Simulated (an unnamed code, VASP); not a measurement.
Two plane-wave programs on Rh

INCAR

```
SYSTEM = Rh
PREC = Accurate ; ENCUT = 520
EDIFF = 1E-6 ; ISMEAR = 0
SIGMA = 0.1 ; LREAL = .FALSE.
LASPH = .TRUE. ; NELM = 80
ALGO = Normal ; ISIF = 2
LWAVE = .FALSE. ; LCHARG = .FALSE.
GGA = PE ; NBANDS = 30
```

File KPOINTS:

```
Automatic mesh
0
G
  6 6 6
  0 0 0
```

POSCAR

```
Rh
1.0
    3.6592353600      0.0000000000      0.0000000000
    0.0000000000      3.6592353600      0.0000000000
    0.0000000000      0.0000000000      3.6592353600
Rh
3
Direct
    0.5000000000      0.0000000000      0.0000000000
    0.0000000000      0.5000000000      0.0000000000
    0.0000000000      0.0000000000      0.5000000000
```

Input for the unnamed code:

```yaml
crystal:
  lattice:
    - [3.65923536, 0.0, 0.0]
    - [0.0, 3.65923536, 0.0]
    - [0.0, 0.0, 3.65923536]
  atoms:
    - { symbol: Rh, position: [0.5, 0.0, 0.0] }
    - { symbol: Rh, position: [0.0, 0.5, 0.0] }
    - { symbol: Rh, position: [0.0, 0.0, 0.5] }
basis:
  ecutwfc: 420
kpoints:
  mp_grid: { grid: [6, 6, 6] }
hamiltonian:
  xc: pbe
scf:
  occupations: { method: gaussian, width: 0.1 }
  lower_state_search: "off"
output:
  forces: true
  stress: true
  eigenvalues: true
```

Alike in both runs: task single point; functional PBE; k mesh 6 × 6 × 6; occupations gaussian, width 0.1 eV; no spin polarisation.

|  | VASP | unnamed code |
| --- | --- | --- |
| version | VASP 6.6.1 | unnamed code |
| potentials or method | VASP PAW PBE potentials, release 64 (Rh_pv) | scalar-relativistic, plane waves, PAW |
| plane-wave cutoff (eV) | 520 | 420 |
| valence electrons in the cell | 45 | 51 |

|  | VASP | unnamed code | unnamed code less VASP |
| --- | --- | --- | --- |
| gap on the k mesh at the Fermi level (eV) | none | none | - |
| pressure (GPa) | 4.8 | 4.8 | -0.04 |

A gap of «none» marks a metal or a gap that the smearing closes. With one functional, cell and mesh, what is left measures potentials, basis and numerics. VASP's potentials hold 45 valence electrons a cell and the unnamed code's 51, so a difference there can come from the potentials and not from the codes.

Cost of the runs:

- unnamed code: 1.5 s of wall time on 1 thread of an Intel Xeon at 2.7 GHz, started by `dft run input.yaml --threads 1 --pin off --max-ram 2560MiB --backend cpu --events-out ev --progress --plain --runs-dir out`.

Each run was timed once on a host shared with other jobs, which can slow it. A run may also have computed things that aren't shown. The unnamed code was a development build.
